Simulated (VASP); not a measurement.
Here is a VASP 6.6.1 calculation.

File INCAR:

```
SYSTEM = TiSn2Te4
PREC     = Accurate       ! precision mode
ENCUT    = 500            ! plane-wave cutoff, eV
EDIFF    = 1E-6           ! SCF threshold, eV
ISMEAR   = 0              ! smearing method
SIGMA    = 0.1            ! smearing width, eV
LREAL    = .False.        ! projectors in reciprocal space
LASPH    = .True.         ! aspherical terms in the spheres
NELM     = 120            ! most SCF steps
ALGO     = Normal         ! electronic algorithm
ISIF     = 2              ! what is computed and relaxed
LWAVE    = .False.        ! write WAVECAR
LCHARG   = .True.         ! write CHGCAR
GGA      = PE             ! functional
LELF     = .True.         ! ELF
LVHAR    = .True.       
NBANDS   = 41             ! bands
GGA_COMPAT= .False.
```

File KPOINTS:

```
Automatic mesh
0
Gamma
  6 6 1
  0 0 0
```

The input POSCAR:

```
TiSn2Te4
1.0
    4.0209534878      0.0000000000      0.0000000000
   -2.0104767439      3.4822478678      0.0000000000
    0.0000000000      0.0000000000     18.1954218001
Ti Sn Te
1 2 4
Direct
    0.0000000000      0.0000000000      0.5000000000
    0.6666666667      0.3333333333      0.1956450213
    0.3333333333      0.6666666667      0.8043549787
    0.3333333333      0.6666666667      0.5888100577
    0.6666666667      0.3333333333      0.4111899423
    0.3333333333      0.6666666667      0.0995809441
    0.6666666667      0.3333333333      0.9004190559
```

Potentials or basis: VASP PAW PBE potentials, release 64 (Ti_sv, Sn_d, Te).

The run is started by

```sh
$ cat potpaw_PBE.64/Ti_sv/POTCAR potpaw_PBE.64/Sn_d/POTCAR potpaw_PBE.64/Te/POTCAR > POTCAR
$ mpirun -np 1 vasp_std > vasp.out
```

Predict the largest force.

0.080 eV/Å.

Estimate the band gap on the k mesh.

zero (bands 32 and 33 overlap by 0.19 eV).

Estimate the pressure.

0.3 GPa.

Forces in eV/Å, atoms in the order of the input:
```
Ti   0.000  0.000  0.000
Sn   0.000  0.000  0.067
Sn   0.000  0.000 -0.067
Te   0.000  0.000 -0.002
Te   0.000  0.000  0.002
Te   0.000  0.000 -0.080
Te   0.000  0.000  0.080
```

Caveat: spin-orbit coupling is left out, which moves the levels of the heavy elements.

Time and hardware: the PBE single point behind this (7 atoms in its input) took 2.4 min (wall time) on one MPI rank of Intel Xeon (Emerald Rapids). The host was shared, so the time is rough.
